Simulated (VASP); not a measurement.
TiC: relaxation of cell and atoms with r2SCAN

TiC:

```
CELL_PARAMETERS angstrom
0.00000 2.16572 2.16572
2.16572 0.00000 2.16572
2.16572 2.16572 0.00000
ATOMIC_POSITIONS crystal
Ti 0.00000 0.00000 0.00000
C 0.50000 0.50000 0.50000
```

```yaml
Program: VASP 6.6.1
Task: relaxation of cell and atoms
Functional: r2SCAN
Potentials_or_basis: VASP PAW PBE potentials, release 64 (Ti_sv, C)
Cutoff: 600 eV
k_mesh: 14 × 14 × 14
Occupations: gaussian, width 0.1 eV
Spin: no spin polarisation
Dipole_correction: no
Further_INCAR_settings: ALGO = Normal; EDIFF = 1e-06; IBRION = 2; EDIFFG = -0.002; NSW = 100; ISIF = 3
```

```json
{
  "Relaxed volume": "10.17 Å³/atom",
  "Relaxed cell": "a = 3.064 Å, b = 3.064 Å, c = 3.064 Å, α = 60.00°, β = 60.00°, γ = 60.00°",
  "Space group after relaxing (to 0.1 Å)": "Fm-3m (No. 225)",
  "Energy gained by relaxing": "0.0 meV/atom",
  "Ionic steps": "12",
  "Pressure after relaxing": "0.0 GPa",
  "Band gap on the k mesh": "zero (bands 8 and 9 overlap by 1.33 eV)"
}
```

Final structure:
```
Ti C
1.0
     0.00000    2.16625    2.16625
     2.16625    0.00000    2.16625
     2.16625    2.16625    0.00000
Ti C
1 1
Direct
  0.00000 0.00000 0.00000
  0.50000 0.50000 0.50000
```

Levels at points of the mesh, in eV from the Fermi level:
| k point | band 4 | band 5 | band 6 | band 7 | band 8 | band 9 | band 10 | band 11 | band 12 |
| --- | --- | --- | --- | --- | --- | --- | --- | --- | --- |
| (0.00, 0.00, 0.00) | -33.95 | -13.19 | 0.87 | 0.87 | 0.87 | 1.67 | 1.67 | 1.67 | 1.72 |
| (0.50, 0.00, 0.00) | -34.00 | -9.69 | -6.08 | -3.12 | -3.12 | 3.15 | 3.15 | 4.38 | 8.52 |
| (0.50, 0.50, 0.00) | -34.12 | -10.93 | -3.68 | -1.50 | -0.14 | -0.14 | 2.74 | 3.78 | 3.78 |

It took 19 min on 1 thread of Oxide Virtual Turin-like Processor (shared host), peak memory 0.14 GiB.

Caveat: the PAW data sets were made with another functional, which shifts forces and pressure a little.
